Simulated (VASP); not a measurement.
# PbSe (Pm-3m) in VASP: further runs

The runs below take PbSe through relaxation of cell and atoms, single point, with BLYP, PBE+D3(BJ), PBE+D4, r2SCAN, HSE06.

All numbers are computed with VASP 6.6.1; they aren't measurements. Logs are shortened: lines on timing, memory, paths and dates and some standing lists are left out, and cuts for length are marked.

**1. The cell of the first run**

It takes space group Pm-3m (No. 221, cubic). Conventional cell: a = 3.784 Å, b = 3.784 Å, c = 3.784 Å, α = 90.00°, β = 90.00°, γ = 90.00°. Pb (site symmetry m-3m) has 8 Se at 3.28 Å and 6 Pb at 3.78 Å within 4.3 Å. Se (site symmetry m-3m) has 8 Pb at 3.28 Å and 6 Se at 3.78 Å within 4.3 Å.

**2. Relaxation of cell and atoms, BLYP**

INCAR reads:

```
PREC = Accurate
ENCUT = 600
EDIFF = 1E-6
ISMEAR = -1
SIGMA = 0.05
LREAL = False
LASPH = True
NELM = 80
ALGO = Normal
ISIF = 3
LWAVE = False
LCHARG = False
GGA = B5
ALDAX = 1.0
AGGAX = 1.0
AGGAC = 1.0
ALDAC = 0.0
IBRION = 2
NSW = 60
EDIFFG = -0.01
```

KPOINTS reads:

```
regular mesh
0
Gamma
  7 7 7
```

POSCAR reads:

```
PbSe
1.0
    3.7843220000      0.0000000000      0.0000000000
    0.0000000000      3.7843220000      0.0000000000
    0.0000000000      0.0000000000      3.7843220000
Pb Se
1 1
Direct
    0.0000000000      0.0000000000      0.0000000000
    0.5000000000      0.5000000000      0.5000000000
```

Potentials or basis: VASP PAW PBE potentials, release 64 (Pb_d, Se).

Started as:

```console
> cat potpaw_PBE.64/Pb_d/POTCAR potpaw_PBE.64/Se/POTCAR > POTCAR
> mpirun -np 1 vasp_std > vasp.out
```

OUTCAR:

```text
PREC = Accurate
   ENCUT = 600
   EDIFF = 1E-6
   ISMEAR = -1
   LREAL = False
   LASPH = True
   NELM = 80
   ISIF = 3
   GGA = B5
   IBRION = 2
   NSW = 60
   EDIFFG = -0.01

 ion  position               nearest neighbor table
   1  0.000  0.000  0.000-   2 3.28   2 3.28   2 3.28   2 3.28   2 3.28   2 3.28   2 3.28   2 3.28

   2  0.500  0.500  0.500-   1 3.28   1 3.28   1 3.28   1 3.28   1 3.28   1 3.28   1 3.28   1 3.28

  LATTYP: Found a simple cubic cell.
 ALAT       =     3.7843220000

  Lattice vectors:

 A1 = (   3.7843220000,   0.0000000000,   0.0000000000)
 A2 = (   0.0000000000,   3.7843220000,   0.0000000000)
 A3 = (   0.0000000000,   0.0000000000,   3.7843220000)

Analysis of symmetry for initial positions (statically):
=====================================================================
 Subroutine PRICEL returns:
 Original cell was already a primitive cell.

 Routine SETGRP: Setting up the symmetry group for a
 simple cubic supercell.

 Subroutine GETGRP returns: Found 48 space group operations
 (whereof 48 operations were pure point group operations)
 out of a pool of 48 trial point group operations.

The static configuration has the point symmetry O_h .

Analysis of symmetry for dynamics (positions and initial velocities):
=====================================================================
 Subroutine PRICEL returns:
 Original cell was already a primitive cell.

 Routine SETGRP: Setting up the symmetry group for a
 simple cubic supercell.

 Subroutine GETGRP returns: Found 48 space group operations
 (whereof 48 operations were pure point group operations)
 out of a pool of 48 trial point group operations.

The dynamic configuration has the point symmetry O_h .

 Subroutine INISYM returns: Found 48 space group operations
 (whereof 48 operations are pure point group operations),
 and found     1 'primitive' translations

----------------------------------------------------------------------------------------

                                     Primitive cell

  volume of cell :      54.1956

  direct lattice vectors                    reciprocal lattice vectors
     3.784322000  0.000000000  0.000000000     0.264248127  0.000000000  0.000000000
     0.000000000  3.784322000  0.000000000     0.000000000  0.264248127  0.000000000
     0.000000000  0.000000000  3.784322000     0.000000000  0.000000000  0.264248127

  length of vectors
     3.784322000  3.784322000  3.784322000     0.264248127  0.264248127  0.264248127

  position of ions in fractional coordinates (direct lattice)
     0.000000000  0.000000000  0.000000000
     0.500000000  0.500000000  0.500000000

  ion indices of the primitive-cell ions
   primitive index   ion index
                 1           1
                 2           2

----------------------------------------------------------------------------------------

[... 65 lines left out ...]
   LREAL  =      F    real-space projection
   EDIFFG = -.1E-01   stopping-criterion for IOM
   NSW    =     60    number of steps for IOM
   IBRION =      2    ionic relax: 0-MD 1-quasi-New 2-CG
   NFREE  =      1    steps in history (QN), initial steepest desc. (CG)
   ISIF   =      3    stress and relaxation
   ISYM   =      2    0-nonsym 1-usesym 2-fastsym
   POTIM  = 0.5000    time-step for ionic-motion
   TEBEG  =    0.0;   TEEND  =   0.0 temperature during run
   PSTRESS=    0.0 pullay stress
   NELECT =      20.0000    total number of electrons
   NUPDOWN=      -1.0000    fix difference up-down
   EMIN   =  10.00;   EMAX   =-10.00  energy-range for DOS
   EFERMI =   0.00;   METHOD = LEGACY
   ISMEAR =    -1;   SIGMA  =   0.05  broadening in eV -4-tet -1-fermi 0-gaus
   EFERMI_NEDOS =   21; number of points for ismear=-14 and -15
   IALGO  =     38    algorithm
   IMIX   =      4    mixing-type and parameters
     AMIX     =   0.40;   BMIX     =  1.00
     AMIX_MAG =   1.60;   BMIX_MAG =  1.00
  volume/ion in A,a.u.               =      27.10       182.87
  Fermi-wavevector in a.u.,A,eV,Ry     =   1.174258  2.219025 18.760817  1.378881
  Thomas-Fermi vector in A             =   2.310658
   LORBIT       =      0    0 simple, 1 ext, 2 COOP (PROOUT), +10 PAW based schemes
   GGA     = B5    functional components
   LHFCALC =     F    Hartree Fock is set to
   AEXX    =    0.0000 exact exchange contribution
   IVDW    =     0    specifies the selected vdW correction
   LEPSILON=     F    determine dielectric tensor
   LRPA    =     F    only Hartree local field effects (RPA)
 conjugate gradient relaxation of ions
 non-spin polarized calculation
  energy-cutoff  :      600.00
  volume of cell :       54.20
 maximum number of plane-waves:      1839
 NGX is ok and might be reduce to    30
   NGX = 15   NGY = 15   NGZ = 15

--------------------------------------- Ionic step        1  -------------------------------------------

 number of electron      20.0000001 magnetization

 Free energy of the ion-electron system (eV)
  ---------------------------------------------------
  ext. energy  EPLUGINS =         0.00000000
  ---------------------------------------------------
  free energy    TOTEN  =        -6.46463086 eV

  energy without entropy =       -6.45351277  energy(sigma->0) =       -6.45907181

 E-fermi :   5.7531     XC(G=0):  -9.3583

 val. band max:        5.7330852818   @ k =   0.1429   0.1429   0.1429
 cond. band min:       6.4660244155   @ k =   0.4286   0.4286   0.2857
 fundamental gap:      0.7329391336
 Fermi energy:         5.7530920837

 k-point     1 :       0.0000    0.0000    0.0000
  band No.  band energies     occupation
      1     -11.1933      2.00000
      2     -11.1933      2.00000
      3     -11.0464      2.00000
      4     -11.0464      2.00000
      5     -11.0464      2.00000
      6      -7.4069      2.00000
      7      -1.4028      2.00000
      8       4.3032      2.00000
      9       4.3032      2.00000
     10       4.3032      2.00000
     11      11.2484      0.00000
     12      11.2484      0.00000
     13      11.6982      0.00000
     14      11.6982      0.00000
[... 392 lines left out ...]
--------------------------------------- Ionic step        3  -------------------------------------------

 number of electron      19.9999996 magnetization

 Free energy of the ion-electron system (eV)
  ---------------------------------------------------
  ext. energy  EPLUGINS =         0.00000000
  ---------------------------------------------------
  free energy    TOTEN  =        -6.52151569 eV

  energy without entropy =       -6.51323686  energy(sigma->0) =       -6.51737628

 E-fermi :   4.9591     XC(G=0):  -8.9843

 val. band max:        4.9214943600   @ k =   0.4286   0.4286   0.0000
 cond. band min:       4.9803202806   @ k =   0.4286   0.4286   0.4286
 fundamental gap:      0.0588259206
 Fermi energy:         4.9590884884

 k-point     1 :       0.0000    0.0000    0.0000
  band No.  band energies     occupation
      1     -12.0923      2.00000
      2     -12.0923      2.00000
      3     -11.9787      2.00000
      4     -11.9787      2.00000
      5     -11.9787      2.00000
      6      -7.7664      2.00000
      7      -2.4591      2.00000
      8       3.6412      2.00000
      9       3.6412      2.00000
     10       3.6412      2.00000
     11      10.2638      0.00000
     12      10.2638      0.00000
     13      10.2945      0.00000
     14      10.4616      0.00000
[... 350 lines left out ...]
  FREE ENERGIE OF THE ION-ELECTRON SYSTEM (eV)
  ---------------------------------------------------
  free  energy   TOTEN  =        -6.5215156925 eV

  energy  without entropy=       -6.5132368584  energy(sigma->0) =       -6.51737628

 reached required accuracy - stopping structural energy minimisation
```

CONTCAR:

```text
PbSe
   1.00000000000000
     3.8913018901804222    0.0000000000000000    0.0000000000000000
    -0.0000000000000000    3.8913018901804222    0.0000000000000000
    -0.0000000000000000   -0.0000000000000000    3.8913018901804222
  Pb              Se
     1     1
Direct
     0.0000000000000000    0.0000000000000000    0.0000000000000000
     0.5000000000000000    0.5000000000000000    0.5000000000000000

  0.00000000E+00  0.00000000E+00  0.00000000E+00
  0.00000000E+00  0.00000000E+00  0.00000000E+00
```

Run time: 45 s. Hardware: 1 thread of Intel Xeon 6975P-C (Granite Rapids), shared host; peak memory 0.18 GiB.

Results:

```yaml
Free_energy: -6.5215 eV
Relaxed_volume: 29.46 Å³/atom
Relaxed_cell: a = 3.891 Å, b = 3.891 Å, c = 3.891 Å, α = 90.00°, β = 90.00°, γ = 90.00°
Space_group_after_relaxing_to_0.05_Å: Pm-3m (No. 221)
Energy_gained_by_relaxing: 28.4 meV/atom
Ionic_steps: 3
Pressure_after_relaxing: 0.0 GPa
Band_gap_on_the_k_mesh: 0.06 eV, indirect (least direct gap 0.83 eV)
```

Step by step:
| step | energy change (eV) | largest force (eV/Å) | pressure (GPa) | volume (Å³) |
| --- | --- | --- | --- | --- |
| 1 | 0.0000 | 0.0000 | 4.09 | 54.20 |
| 2 | -0.0553 | 0.0000 | -0.60 | 59.80 |
| 3 | -0.0569 | 0.0000 | 0.02 | 58.92 |

Final structure:
```cif
data_structure
_symmetry_space_group_name_H-M 'P 1'
_symmetry_Int_Tables_number 1
_cell_length_a 3.8913
_cell_length_b 3.8913
_cell_length_c 3.8913
_cell_angle_alpha 90.000
_cell_angle_beta 90.000
_cell_angle_gamma 90.000
_cell_volume 58.92
loop_
_atom_site_label
_atom_site_type_symbol
_atom_site_fract_x
_atom_site_fract_y
_atom_site_fract_z
_atom_site_occupancy
Pb1 Pb 0.00000 0.00000 0.00000 1
Se1 Se 0.50000 0.50000 0.50000 1
```

Caveat: the PAW data sets were made with another functional, which shifts forces and pressure a little; spin-orbit coupling is left out, which moves the levels of the heavy elements.

**3. Relaxation of cell and atoms, PBE+D3(BJ)**

INCAR reads:

```
PREC = Accurate ; ENCUT = 600
EDIFF = 1E-7 ; ISMEAR = -1
SIGMA = 0.05 ; LREAL = False
LASPH = True ; NELM = 80
ALGO = Normal ; ISIF = 3
LWAVE = False ; LCHARG = False
GGA = PE ; IVDW = 12
IBRION = 2 ; NSW = 60
EDIFFG = -0.01
```

KPOINTS is that of step 2.

POSCAR is that of step 2.

Potentials or basis: VASP PAW PBE potentials, release 64 (Pb_d, Se).

Started as:

```console
> cat potpaw_PBE.64/Pb_d/POTCAR potpaw_PBE.64/Se/POTCAR > POTCAR
> mpirun -np 1 vasp_std > vasp.out
```

It took 20 s on 1 thread of Intel Xeon 6975P-C (Granite Rapids), shared host; peak memory 0.19 GiB.

It converged, with:

```
Free energy                            : -8.5192 eV
Relaxed volume                         : 25.80 Å³/atom
Relaxed cell                           : a = 3.723 Å, b = 3.723 Å, c = 3.723 Å, α = 90.00°, β = 90.00°, γ = 90.00°
Space group after relaxing (to 0.05 Å) : Pm-3m (No. 221)
Energy gained by relaxing              : 10.2 meV/atom
Ionic steps                            : 3
Pressure after relaxing                : 0.0 GPa
Band gap on the k mesh                 : zero (band 10 reaches 5.87 eV, above the bottom of band 11 at 5.61 eV)
Dispersion energy per atom             : -0.409 eV
```

Step by step:
| step | energy change (eV) | largest force (eV/Å) | pressure (GPa) | volume (Å³) |
| --- | --- | --- | --- | --- |
| 1 | 0.0000 | 0.0000 | -2.39 | 54.20 |
| 2 | -0.0195 | 0.0000 | 0.57 | 51.09 |
| 3 | -0.0204 | 0.0000 | 0.00 | 51.60 |

Final structure:
```cif
data_structure
_symmetry_space_group_name_H-M 'P 1'
_symmetry_Int_Tables_number 1
_cell_length_a 3.7229
_cell_length_b 3.7229
_cell_length_c 3.7229
_cell_angle_alpha 90.000
_cell_angle_beta 90.000
_cell_angle_gamma 90.000
_cell_volume 51.60
loop_
_atom_site_label
_atom_site_type_symbol
_atom_site_fract_x
_atom_site_fract_y
_atom_site_fract_z
_atom_site_occupancy
Pb1 Pb 0.00000 0.00000 0.00000 1
Se1 Se 0.50000 0.50000 0.50000 1
```

Levels at points of the mesh, in eV from the Fermi level:
| k point | band 8 | band 9 | band 10 | band 11 | band 12 | band 13 |
| --- | --- | --- | --- | --- | --- | --- |
| (0.00, 0.00, 0.00) | -1.59 | -1.59 | -1.59 | 5.09 | 5.09 | 6.43 |

Caveat: spin-orbit coupling is left out, which moves the levels of the heavy elements; pairwise dispersion overbinds metals, which lowers pressure and volume.

**4. Relaxation of cell and atoms, PBE+D4**

INCAR reads:

```
ALGO     = Normal         # electronic algorithm
EDIFF    = 1E-7           # SCF threshold, eV
EDIFFG   = -0.01          # ionic threshold
ENCUT    = 600            # plane-wave cutoff, eV
GGA      = PE             # functional
IBRION   = 2              # ionic algorithm
ISIF     = 3              # what is computed and relaxed
ISMEAR   = -1             # smearing method
IVDW     = 13             # dispersion correction
LASPH    = T              # aspherical terms in the spheres
LCHARG   = F              # write CHGCAR
LREAL    = F              # projectors in reciprocal space
LWAVE    = F              # write WAVECAR
NELM     = 100            # most SCF steps
NSW      = 60             # ionic steps
PREC     = Accurate       # precision mode
SIGMA    = 0.05           # smearing width, eV
```

KPOINTS reads:

```
k-points
0
Gamma
  7 7 7
```

POSCAR is that of step 3.

Started as:

```console
> cat potpaw_PBE.64/Pb_d/POTCAR potpaw_PBE.64/Se/POTCAR > POTCAR
> mpirun -np 1 vasp_std > vasp.out
```

It took 20 s on 1 thread of Intel Xeon 6975P-C (Granite Rapids), shared host; peak memory 0.18 GiB.

It converged, with:

```
Free energy                            : -8.5817 eV
Relaxed volume                         : 25.83 Å³/atom
Relaxed cell                           : a = 3.724 Å, b = 3.724 Å, c = 3.724 Å, α = 90.00°, β = 90.00°, γ = 90.00°
Space group after relaxing (to 0.05 Å) : Pm-3m (No. 221)
Energy gained by relaxing              : 9.7 meV/atom
Ionic steps                            : 3
Pressure after relaxing                : 0.0 GPa
Band gap on the k mesh                 : zero (band 10 reaches 5.86 eV, above the bottom of band 11 at 5.60 eV)
Dispersion energy per atom             : -0.440 eV
```

The path:
```tsv
step	energy change (eV)	largest force (eV/Å)	pressure (GPa)	volume (Å³)
1	0.0000	0.0000	-2.33	54.20
2	-0.0186	0.0000	0.56	51.16
3	-0.0194	0.0000	0.00	51.66
```

Final structure:
```
Pb Se
1.0
     3.72438    0.00000    0.00000
     0.00000    3.72438    0.00000
     0.00000    0.00000    3.72438
Pb Se
1 1
Cartesian
  0.0000 0.0000 0.0000
  1.8622 1.8622 1.8622
```

Levels at points of the mesh, in eV from the Fermi level:
```
           k point  band 8  band 9  band 10  band 11  band 12  band 13
(0.00, 0.00, 0.00)   -1.59   -1.59    -1.59     5.10     5.10     6.43
```

Caveat: spin-orbit coupling is left out, which moves the levels of the heavy elements; pairwise dispersion overbinds metals, which lowers pressure and volume.

**5. Single point, r2SCAN, non-collinear spin, zero start, spin-orbit coupling**

POSCAR is that of step 4.

INCAR.step1 reads:

```
SYSTEM = PbSe
PREC = Accurate
ENCUT = 520
ISMEAR = -1
SIGMA = 0.05
LREAL = .False.
LASPH = .True.
NELM = 150
MAGMOM = 0 0 0 0 0 0
LSORBIT = .True.
GGA_COMPAT = .False.
NBANDS = 32
GGA = PE
ALGO = Normal
EDIFF = 1E-4
LWAVE = .True.
LCHARG = .False.
```

INCAR.step2 reads:

```
SYSTEM = PbSe
PREC = Accurate
ENCUT = 520
EDIFF = 1E-6
ISMEAR = -1
SIGMA = 0.05
LREAL = .False.
LASPH = .True.
NELM = 150
ALGO = Normal
ISIF = 2
LWAVE = .False.
LCHARG = .False.
MAGMOM = 0 0 0 0 0 0
LORBIT = 11
LSORBIT = .True.
GGA_COMPAT = .False.
LORBMOM = .True.
METAGGA = R2SCAN
LMIXTAU = .True.
NBANDS = 32
ISTART = 1
```

KPOINTS reads:

```
Automatic mesh
0
Gamma
  5 5 5
  0 0 0
```

Started as:

```console
> cat potpaw_PBE.64/Pb_d/POTCAR potpaw_PBE.64/Se/POTCAR > POTCAR
> cp INCAR.step1 INCAR
> mpirun -np 1 vasp_ncl > vasp.out
> cp INCAR.step2 INCAR
> mpirun -np 1 vasp_ncl > vasp.out
```

Run time: 88 s. Hardware: 1 thread of Intel Xeon 6975P-C (Granite Rapids), shared host; peak memory 0.3 GiB.

Results (log left out):

| Quantity | Value |
| --- | --- |
| Free energy | -71.8136 eV |
| Pressure | -1.0 GPa |
| Net moment | 0.00 μB per cell |
| Valence electrons inside the program's atomic spheres | Pb 11.79; Se 3.83 |

Moments on the atoms (μB; x, y, z):
```
Pb  0.00 0.00 0.00
Se  0.00 0.00 0.00
```

Caveat: the PAW data sets were made with another functional, which shifts forces and pressure a little.

(Continued in part 2 of 2.)
